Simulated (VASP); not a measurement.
# MgO (lda) (Fm-3m) in VASP: elastic constants with LDA

Aim: the elastic constants of MgO (lda) with LDA.

All numbers are computed with VASP 6.6.1; they aren't measurements. Logs are shortened: lines on timing, memory, paths and dates and some standing lists are left out, and cuts for length are marked.

**1. The cell of the first run**

It takes space group Fm-3m (No. 225, cubic). The conventional cell has a = 4.159 Å, b = 4.159 Å, c = 4.159 Å, α = 90.00°, β = 90.00°, γ = 90.00°. Mg (site symmetry m-3m) has 6 O at 2.08 Å within 2.8 Å. O (site symmetry m-3m) has 6 Mg at 2.08 Å within 2.8 Å.

**2. Elastic constants, LDA**

File INCAR:

```
  PREC = Accurate
  ENCUT = 600
  EDIFF = 1E-8
  ISMEAR = 0
  SIGMA = 0.01
  LREAL = F
  LASPH = T
  NELM = 100
  ALGO = Normal
  ISIF = 3
  LWAVE = F
  LCHARG = F
  GGA = CA
  IBRION = 6
  NFREE = 2
  POTIM = 0.015
  NSW = 1
```

File KPOINTS:

```
Automatic mesh
0
Gamma
  10 10 10
```

File POSCAR:

```
MgO
1.0
    0.0000000000      2.0796058485      2.0796058485
    2.0796058485      0.0000000000      2.0796058485
    2.0796058485      2.0796058485      0.0000000000
Mg O
1 1
Direct
    0.0000000000      0.0000000000      0.0000000000
    0.5000000000      0.5000000000      0.5000000000
```

Potentials or basis: VASP PAW LDA potentials, release 64 (Mg, O).

Launch:

```sh
$ cat potpaw_LDA.64/Mg/POTCAR potpaw_LDA.64/O/POTCAR > POTCAR
$ mpirun -np 1 vasp_std > vasp.out
```

OUTCAR:

```text
PREC = Accurate
   ENCUT = 600
   EDIFF = 1E-8
   ISMEAR = 0
   LREAL = F
   LASPH = T
   NELM = 100
   ISIF = 3
   GGA = CA
   IBRION = 6
   NFREE = 2
   POTIM = 0.015
   NSW = 1

 ion  position               nearest neighbor table
   1  0.000  0.000  0.000-   2 2.08   2 2.08   2 2.08   2 2.08   2 2.08   2 2.08
   2  0.500  0.500  0.500-   1 2.08   1 2.08   1 2.08   1 2.08   1 2.08   1 2.08

  LATTYP: Found a face centered cubic cell.
 ALAT       =     4.1592116970

  Lattice vectors:

 A1 = (   0.0000000000,   2.0796058485,   2.0796058485)
 A2 = (   2.0796058485,   0.0000000000,   2.0796058485)
 A3 = (   2.0796058485,   2.0796058485,   0.0000000000)

Analysis of symmetry for initial positions (statically):
=====================================================================
 Subroutine PRICEL returns:
 Original cell was already a primitive cell.

 Routine SETGRP: Setting up the symmetry group for a
 face centered cubic supercell.

 Subroutine GETGRP returns: Found 48 space group operations
 (whereof 48 operations were pure point group operations)
 out of a pool of 48 trial point group operations.

The static configuration has the point symmetry O_h .

Analysis of symmetry for dynamics (positions and initial velocities):
=====================================================================
 Subroutine PRICEL returns:
 Original cell was already a primitive cell.

 Routine SETGRP: Setting up the symmetry group for a
 face centered cubic supercell.

 Subroutine GETGRP returns: Found 48 space group operations
 (whereof 48 operations were pure point group operations)
 out of a pool of 48 trial point group operations.

The dynamic configuration has the point symmetry O_h .

 Subroutine INISYM returns: Found 48 space group operations
 (whereof 48 operations are pure point group operations),
 and found     1 'primitive' translations

----------------------------------------------------------------------------------------

                                     Primitive cell

  volume of cell :      17.9876

  direct lattice vectors                    reciprocal lattice vectors
     0.000000000  2.079605848  2.079605848    -0.240430176  0.240430176  0.240430176
     2.079605848  0.000000000  2.079605848     0.240430176 -0.240430176  0.240430176
     2.079605848  2.079605848  0.000000000     0.240430176  0.240430176 -0.240430176

  length of vectors
     2.941006795  2.941006795  2.941006795     0.416437280  0.416437280  0.416437280

  position of ions in fractional coordinates (direct lattice)
     0.000000000  0.000000000  0.000000000
     0.500000000  0.500000000  0.500000000

  ion indices of the primitive-cell ions
   primitive index   ion index
                 1           1
                 2           2

----------------------------------------------------------------------------------------

 KPOINTS: Automatic mesh

Automatic generation of k-mesh.
 Grid dimensions read from file:
 generate k-points for:   10   10   10

 Generating k-lattice:

  Cartesian coordinates                     Fractional coordinates (reciprocal lattice)
    -0.024043018  0.024043018  0.024043018     0.100000000  0.000000000  0.000000000
     0.024043018 -0.024043018  0.024043018     0.000000000  0.100000000  0.000000000
     0.024043018  0.024043018 -0.024043018     0.000000000  0.000000000  0.100000000

  Length of vectors
[... 101 lines left out ...]
  ---------------------------------------------------
  free energy    TOTEN  =       -13.44824466 eV

  energy without entropy =      -13.44824466  energy(sigma->0) =      -13.44824466

------------------------ aborting loop because EDIFF is reached ----------------------------------------

  FORCE on cell =-STRESS in cart. coord.  units (eV):
  Direction    XX          YY          ZZ          XY          YZ          ZX
  --------------------------------------------------------------------------------------
  -------------------------------------------------------------------------------------
  Total       -0.2197777     -0.2197777     -0.2197777      0.0000000      0.0000000      0.0000000
  in kB      -19.5758745    -19.5758745    -19.5758745      0.0000000      0.0000000      0.0000000
  external PRESSURE =     -19.5758745 kB  Pullay stress =       0.0000000 kB
[... 89 lines left out ...]
  FREE ENERGIE OF THE ION-ELECTRON SYSTEM (eV)
  ---------------------------------------------------
  free  energy   TOTEN  =       -13.4471703757 eV

  energy  without entropy=      -13.4471703757  energy(sigma->0) =      -13.44717038

[... ionic steps 4 to 14 ...]

--------------------------------------- Ionic step       15  -------------------------------------------

 number of electron       8.0000000 magnetization

------------------------ aborting loop because EDIFF is reached ----------------------------------------
[... 67 lines left out ...]
--------------------------------------- Ionic step       17  -------------------------------------------

 number of electron       8.0000000 magnetization

 Free energy of the ion-electron system (eV)
  ---------------------------------------------------
  ext. energy  EPLUGINS =         0.00000000
  ---------------------------------------------------
  free energy    TOTEN  =       -13.44755818 eV

  energy without entropy =      -13.44755818  energy(sigma->0) =      -13.44755818

 E-fermi :   3.2568     XC(G=0): -11.7756

 val. band max:        3.1714000348   @ k =   0.0000   0.0000   0.0000
 cond. band min:       8.2075586741   @ k =   0.0000   0.0000   0.0000
 fundamental gap:      5.0361586393
 Fermi energy:         3.2568485980

 k-point     1 :       0.0000    0.0000    0.0000
  band No.  band energies     occupation
      1     -14.0326      2.00000
      2       3.1711      2.00000
      3       3.1714      2.00000
      4       3.1714      2.00000
      5       8.2076      0.00000
      6      18.9054      0.00000
      7      18.9059      0.00000
      8      18.9059      0.00000
[... 243 lines left out ...]
 k-point    24 :       0.4000    0.3000    0.0000
  band No.  band energies     occupation
      1     -12.6421      2.00000
      2      -0.5832      2.00000
      3       1.7856      2.00000
      4       2.0202      2.00000
      5      12.8784      0.00000
      6      13.3080      0.00000
      7      16.8982      0.00000
      8      21.5298      0.00000

 [... further k-points ...]
[... 5 lines left out ...]
  --------------------------------------------------------------------------------------
  -------------------------------------------------------------------------------------
  Total       -0.2101698     -0.2204523     -0.2204523     -0.0000000      0.0000000     -0.0000000
  in kB      -18.7200830    -19.6359599    -19.6359599     -0.0000000      0.0000000     -0.0000000
  external PRESSURE =     -19.3306676 kB  Pullay stress =       0.0000000 kB
[... 17 lines left out ...]
  FREE ENERGIE OF THE ION-ELECTRON SYSTEM (eV)
  ---------------------------------------------------
  free  energy   TOTEN  =       -13.4475581765 eV

  energy  without entropy=      -13.4475581765  energy(sigma->0) =      -13.44755818

 INTERNAL STRAIN TENSORS FROM STRAINED CELLS
 ============================================

 INTERNAL STRAIN TENSOR FOR ION    1 for displacements in x,y,z  (eV/Angst):
          X           Y           Z          XY          YZ          ZX
  --------------------------------------------------------------------------------
  x    -0.00000     0.00000    -0.00000    -0.00000     0.00000    -0.00000
  y    -0.00000     0.00000     0.00000     0.00000    -0.00000    -0.00000
  z     0.00000    -0.00000     0.00000     0.00000     0.00000     0.00000

 INTERNAL STRAIN TENSORS FROM DISPLACED ATOMS
 ============================================

 INTERNAL STRAIN TENSOR FOR ION    1 for displacements in x,y,z  (eV/Angst):
          X           Y           Z          XY          YZ          ZX
  --------------------------------------------------------------------------------
  x     0.00000     0.00000     0.00000     0.00000     0.00000     0.00000
  y     0.00000     0.00000     0.00000     0.00000     0.00000     0.00000
  z     0.00000     0.00000     0.00000     0.00000     0.00000     0.00000

 INTERNAL STRAIN TENSOR FOR ION    2 for displacements in x,y,z  (eV/Angst):
          X           Y           Z          XY          YZ          ZX
  --------------------------------------------------------------------------------
  x     0.00000     0.00000     0.00000     0.00000     0.00000     0.00000
  y     0.00000     0.00000     0.00000     0.00000     0.00000     0.00000
  z     0.00000     0.00000     0.00000     0.00000     0.00000     0.00000

 Eigenvectors and eigenvalues of the dynamical matrix
 ----------------------------------------------------

   1 f  =   12.432895 THz    78.118184 2PiTHz  414.716739 cm-1    51.418299 meV
             X         Y         Z           dx          dy          dz
      0.000000  0.000000  0.000000     0.000000    0.630120    0.000000
      2.079606  2.079606  2.079606     0.000000   -0.776498    0.000000
[... 21 lines left out ...]
   6 f/i=    0.000989 THz     0.006216 2PiTHz    0.032999 cm-1     0.004091 meV
             X         Y         Z           dx          dy          dz
      0.000000  0.000000  0.000000     0.000000    0.000000    0.776498
      2.079606  2.079606  2.079606     0.000000    0.000000    0.630120

--------------------------------------------------------------------------------------------------------

 ELASTIC MODULI CONTR FROM IONIC RELAXATION (kBar)
 Direction    XX          YY          ZZ          XY          YZ          ZX
 --------------------------------------------------------------------------------
 XX           0.0000      0.0000      0.0000      0.0000      0.0000      0.0000
 YY           0.0000      0.0000      0.0000      0.0000      0.0000      0.0000
 ZZ           0.0000      0.0000      0.0000      0.0000      0.0000      0.0000
 XY           0.0000      0.0000      0.0000      0.0000      0.0000      0.0000
 YZ           0.0000      0.0000      0.0000      0.0000      0.0000      0.0000
 ZX           0.0000      0.0000      0.0000      0.0000      0.0000      0.0000
 --------------------------------------------------------------------------------

 TOTAL ELASTIC MODULI (kBar)
 Direction    XX          YY          ZZ          XY          YZ          ZX
 --------------------------------------------------------------------------------
 XX        3277.8063    955.4968    955.4968     -0.0000     -0.0000     -0.0000
 YY         955.4968   3277.8063    955.4968      0.0000     -0.0000      0.0000
 ZZ         955.4968    955.4968   3277.8063      0.0000      0.0000      0.0000
 XY          -0.0000      0.0000      0.0000   1546.8790      0.0000      0.0000
 YZ          -0.0000     -0.0000      0.0000      0.0000   1546.8790      0.0000
 ZX          -0.0000      0.0000      0.0000      0.0000      0.0000   1546.8790
 --------------------------------------------------------------------------------
```

Run time: 5.5 min. Hardware: 1 thread of Intel Xeon 8259CL, shared host; peak memory 0.22 GiB.

What came out:

| Quantity | Value |
| --- | --- |
| Elastic constants C11, C12, C44 | 326, 94, 155 GPa |
| Voigt bulk modulus | 171 GPa |
| Highest phonon frequency at Γ, LO-TO splitting left out | 415 cm⁻¹ |

Phonon frequencies in cm⁻¹ (negative: imaginary):
| q point | frequencies |
| --- | --- |
| (0.000, 0.000, 0.000) | 0 0 0 415 415 415 |

Elastic tensor in Voigt notation (GPa, in the Cartesian axes of the cell as first typed):
```
326  94  94   0   0   0
 94 326  94   0   0   0
 94  94 326   0   0   0
  0   0   0 155   0   0
  0   0   0   0 155   0
  0   0   0   0   0 155
```

Clamped-ion elastic tensor (GPa):
```
326  94  94   0   0   0
 94 326  94   0   0   0
 94  94 326   0   0   0
  0   0   0 155   0   0
  0   0   0   0 155   0
  0   0   0   0   0 155
```

Pressure term: the cell is under a tension of 2.0 GPa (a pressure of −2.0 GPa), the mean of the first three numbers on OUTCAR's first "in kB" line. By the convention of its IBRION = 6 tables, VASP leaves the pressure out of the nine constants of the upper-left block (C11, C12, …, C33). The slopes of stress against strain, which give the moduli and decide stability, include it. So 2.0 GPa was taken from those nine, and the others, such as C44, are unchanged. That makes C11 326 GPa in place of 328, and the Voigt bulk modulus 171 GPa in place of 173. The table in the OUTCAR excerpt is as VASP printed it.

Caveat: the cell is under stress, which shifts elastic constants.
